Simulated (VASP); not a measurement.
Here is a VASP 6.6.1 calculation.

The input INCAR:

```
SYSTEM = Na3Al4Cl16
ALGO = Normal
EDIFF = 1E-6
ENCUT = 400
GGA = PE
GGA_COMPAT = .False.
ISIF = 2
ISMEAR = -1
LASPH = .True.
LCHARG = .False.
LREAL = .False.
LWAVE = .False.
NBANDS = 90
NELECT = 146.0
NELM = 120
PREC = Accurate
SIGMA = 0.05
```

The input KPOINTS:

```
k-points
0
Gamma
  1 1 1
  0 0 0
```

POSCAR

```
Na3Al4Cl16
1.0
    6.6831700000      0.0000000000      0.0000000000
    0.0000000000      9.9848600000      0.0000000000
    0.0000000000      0.0000000000     10.4252200000
Na Al Cl
3 4 16
Direct
    0.4271775220      0.1413139493      0.4850257357
    0.3707372400      0.5897729162      0.0697922922
    0.8375516409      0.5557413925      0.6735205588
    0.6160699189      0.2823174286      0.7960119786
    0.9634799055      0.7284628928      0.2934230645
    0.4231524860      0.7685836356      0.7475237933
    0.0955085685      0.2441997184      0.1836412085
    0.7081519698      0.1146736159      0.8992424141
    0.7947126887      0.9238086463      0.3327699559
    0.3569713175      0.5949607706      0.6539142579
    0.1986931351      0.3747373524      0.0230115048
    0.6994285646      0.4596358887      0.9019665772
    0.8270326806      0.5658266616      0.4070321777
    0.3506719117      0.9151154848      0.6075459319
    0.2524999364      0.0559747458      0.1638622494
    0.7623478080      0.3020573148      0.6208693917
    0.9081768083      0.6696939166      0.0999882976
    0.2533827510      0.7733909138      0.9109448050
    0.2241750547      0.3304402866      0.3725389009
    0.3079377002      0.2509899989      0.7371163390
    0.2591285273      0.7703262740      0.3647692806
    0.7452900345      0.8112482298      0.7702475343
    0.7962837995      0.2935744718      0.2122736978
```

Potentials or basis: VASP PAW PBE potentials, release 64 (Na_pv, Al, Cl).

Command:

```bash
$ cat potpaw_PBE.64/Na_pv/POTCAR potpaw_PBE.64/Al/POTCAR potpaw_PBE.64/Cl/POTCAR > POTCAR
$ mpirun -np 1 vasp_gam > vasp.out
```

(1) Estimate the largest force.

Answers

(1) 2.405 eV/Å.

Caveat: the k points lie up to 0.94 Å⁻¹ apart, too coarse for converged energies, forces and pressures; the cell carries a net charge on a neutralising background, which shifts energy and pressure; the atoms stand as in a frame of molecular dynamics.

The PBE single point behind this (23 atoms in its input) took 2.5 min of wall time on one MPI rank of Intel Xeon 8259CL. The host was shared with other jobs, which can slow a run.
